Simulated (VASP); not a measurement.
Wanted: the native input for a VASP 6.6.1 run.

```yaml
Task: single point
Functional: PBE
Potentials_or_basis: VASP PAW PBE potentials, release 64 (Si, Bi_d)
Cutoff: 520 eV
k_mesh: 12 × 12 × 6
Occupations: gaussian, width 0.1 eV
Spin: no spin polarisation
Dipole_correction: no
Further_INCAR_settings: ALGO = Fast; EDIFF = 1e-06; NBANDS = 32
```

The structure of Si2Bi lies in POSCAR:

```
Si2Bi
1.0
    5.1045793205      0.0000000000      0.0000000000
   -2.5522896602      4.4206953672      0.0000000000
    0.0000000000      0.0000000000      5.8098170900
Si Bi
4 2
Direct
    0.0000000000      0.0000000000      0.0000000000
    0.0000000000      0.0000000000      0.5000000000
    0.6666666667      0.3333333333      0.2500000000
    0.3333333333      0.6666666667      0.7500000000
    0.6666666667      0.3333333333      0.7500000000
    0.3333333333      0.6666666667      0.2500000000
```

The cell was generated, and may not be a known phase.

One way to write it, as run:

INCAR

```
PREC = Accurate ; ENCUT = 520
EDIFF = 1E-6 ; ISMEAR = 0
SIGMA = 0.1 ; LREAL = F
LASPH = T ; NELM = 100
ALGO = Fast ; ISIF = 2
LWAVE = F ; LCHARG = F
GGA = PE ; NBANDS = 32
```

KPOINTS

```
regular mesh
0
Gamma
  12 12 6
```

Potentials or basis: VASP PAW PBE potentials, release 64 (Si, Bi_d).

Command:

```bash
$ cat potpaw_PBE.64/Si/POTCAR potpaw_PBE.64/Bi_d/POTCAR > POTCAR
$ mpirun -np 1 vasp_std > vasp.out
```

It gave:

```
Pressure               : -0.1 GPa
Band gap on the k mesh : zero (bands 23 and 24 overlap by 3.32 eV)
```

Caveat: spin-orbit coupling is left out, which moves the levels of the heavy elements.

It took 8 min on 1 thread of Oxide Virtual Turin-like Processor (shared host), peak memory 0.39 GiB.
